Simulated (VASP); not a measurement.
Input of a VASP 6.6.1 run:

File INCAR:

```
SYSTEM = ErAlF2
  ALGO = Normal
  EDIFF = 1E-6
  ENCUT = 600
  GGA = PE
  GGA_COMPAT = .FALSE.
  ISIF = 2
  ISMEAR = 0
  LASPH = .TRUE.
  LCHARG = .FALSE.
  LMAXMIX = 6
  LREAL = .FALSE.
  LWAVE = .FALSE.
  NBANDS = 21
  NELM = 200
  PREC = Accurate
  SIGMA = 0.1
```

File KPOINTS:

```
k-points
0
G
  16 16 6
  0 0 0
```

File POSCAR:

```
ErAlF2
1.0
    2.9070287347      0.0000000000      0.0000000000
    0.0000000000      2.9070287347      0.0000000000
    0.0000000000      0.0000000000      9.6805799758
Er Al F
1 1 2
Direct
    0.5000000000      0.5000000000      0.0000000000
    0.0000000000      0.0000000000      0.5000000000
    0.0000000000      0.0000000000      0.1243040346
    0.0000000000      0.0000000000      0.8756959654
```

Potentials or basis: VASP PAW PBE potentials, release 64 (Er_3, Al, F), 4f in core.

The run is started by

```bash
$ cat potpaw_PBE.64/Er_3/POTCAR potpaw_PBE.64/Al/POTCAR potpaw_PBE.64/F/POTCAR > POTCAR
$ mpirun -np 1 vasp_std > vasp.out
```

**Question.** Estimate the band gap on the k mesh.

**Answer.** Zero (bands 13 and 14 overlap by 3.24 eV).

**Question.** Estimate the largest force.

**Answer.** 0.040 eV/Å.

Stress tensor (GPa, compression positive):
```
0.47 0.00 0.00
0.00 0.47 0.00
0.00 0.00 0.02
```

Caveat: spin-orbit coupling is left out, which moves the levels of the heavy elements; the 4f electrons are frozen in the core, so they carry no moment and show no levels; the run has no spin polarisation. With open d or f shells a metallic result of PBE can be an artefact of self-interaction; +U or a hybrid may open a gap.

Run time: the PBE single point behind this (4 atoms in its input) needed 2.2 min of wall time on one MPI rank of Intel Xeon 6975P-C (Granite Rapids). The host was shared, so the time is rough.
